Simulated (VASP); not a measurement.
Write the native input for VASP 6.6.1 that does the following.

* Task: density of states
* Functional: PBE
* Potentials or basis: VASP PAW PBE potentials, release 64 (In_d, Ga_d, N)
* Cutoff: 520 eV
* k mesh: 12 × 12 × 4
* Occupations: gaussian, width 0.1 eV
* Spin: no spin polarisation
* Dipole correction: no
* k mesh for the DOS: 18 × 18 × 6
* Occupations for the DOS: tetrahedron
* Further INCAR settings: ALGO = Normal; EDIFF = 1e-06

Crystal: InGa3N4.

```
In Ga N
1.0
     3.12602    0.00000    0.00000
     0.00000    3.12602    0.00000
     0.00000    0.00000    8.75978
In Ga N
1 3 4
Direct
  0.50000 0.50000 0.50000
  0.00000 0.00000 0.23537
  0.00000 0.00000 0.76463
  0.50000 0.50000 0.00000
  0.00000 0.00000 0.00000
  0.50000 0.50000 0.23408
  0.00000 0.00000 0.50000
  0.50000 0.50000 0.76592
```

These files were run (other wordings do the same):

POSCAR

```
InGa3N4
1.0
    3.1260152969      0.0000000000      0.0000000000
    0.0000000000      3.1260152969      0.0000000000
    0.0000000000      0.0000000000      8.7597776078
In Ga N
1 3 4
Direct
    0.5000000000      0.5000000000      0.5000000000
    0.0000000000      0.0000000000      0.2353689490
    0.0000000000      0.0000000000      0.7646310510
    0.5000000000      0.5000000000      0.0000000000
    0.0000000000      0.0000000000      0.0000000000
    0.5000000000      0.5000000000      0.2340762413
    0.0000000000      0.0000000000      0.5000000000
    0.5000000000      0.5000000000      0.7659237587
```

INCAR.step1

```
SYSTEM = InGa3N4
PREC     = Accurate       ! precision mode
ENCUT    = 520            ! plane-wave cutoff, eV
EDIFF    = 1E-6           ! SCF threshold, eV
ISMEAR   = 0              ! smearing method
SIGMA    = 0.1            ! smearing width, eV
LREAL    = .FALSE.        ! projectors in reciprocal space
LASPH    = .TRUE.         ! aspherical terms in the spheres
NELM     = 100            ! most SCF steps
ALGO     = Normal         ! electronic algorithm
ISIF     = 2              ! what is computed and relaxed
LWAVE    = .FALSE.        ! write WAVECAR
LCHARG   = .TRUE.         ! write CHGCAR
GGA      = PE             ! functional
NBANDS   = 46             ! bands
```

KPOINTS.step1

```
regular mesh
0
G
  12 12 4
  0 0 0
```

INCAR.step2

```
SYSTEM = InGa3N4
PREC     = Accurate       ! precision mode
ENCUT    = 520            ! plane-wave cutoff, eV
EDIFF    = 1E-6           ! SCF threshold, eV
ISMEAR   = -5             ! smearing method
SIGMA    = 0.1            ! smearing width, eV
LREAL    = .FALSE.        ! projectors in reciprocal space
LASPH    = .TRUE.         ! aspherical terms in the spheres
NELM     = 100            ! most SCF steps
ALGO     = Normal         ! electronic algorithm
ISIF     = 2              ! what is computed and relaxed
LWAVE    = .FALSE.        ! write WAVECAR
LCHARG   = .FALSE.        ! write CHGCAR
GGA      = PE             ! functional
LORBIT   = 10             ! projections on sites
NEDOS    = 1001           ! points of the DOS
ICHARG   = 11             ! starting density
```

KPOINTS.step2

```
regular mesh
0
G
  18 18 6
  0 0 0
```

Potentials or basis: VASP PAW PBE potentials, release 64 (In_d, Ga_d, N).

Run with:

```sh
$ cat potpaw_PBE.64/In_d/POTCAR potpaw_PBE.64/Ga_d/POTCAR potpaw_PBE.64/N/POTCAR > POTCAR
$ cp INCAR.step1 INCAR
$ cp KPOINTS.step1 KPOINTS
$ mpirun -np 1 vasp_std > vasp.out
$ cp INCAR.step2 INCAR
$ cp KPOINTS.step2 KPOINTS
$ mpirun -np 1 vasp_std > vasp.out
```

It gave:

The valence electrons inside the program's atomic spheres are In 11.51; Ga 11.49, 11.58; N 3.69, 3.66.

Caveat: spin-orbit coupling is left out, which moves the levels of the heavy elements.

Run time: 20 min on 1 thread of Intel(R) Xeon(R) Platinum 8259CL CPU @ 2.50GHz (Skylake/Cascade Lake), with other jobs on the host, peak memory 0.7 GiB.
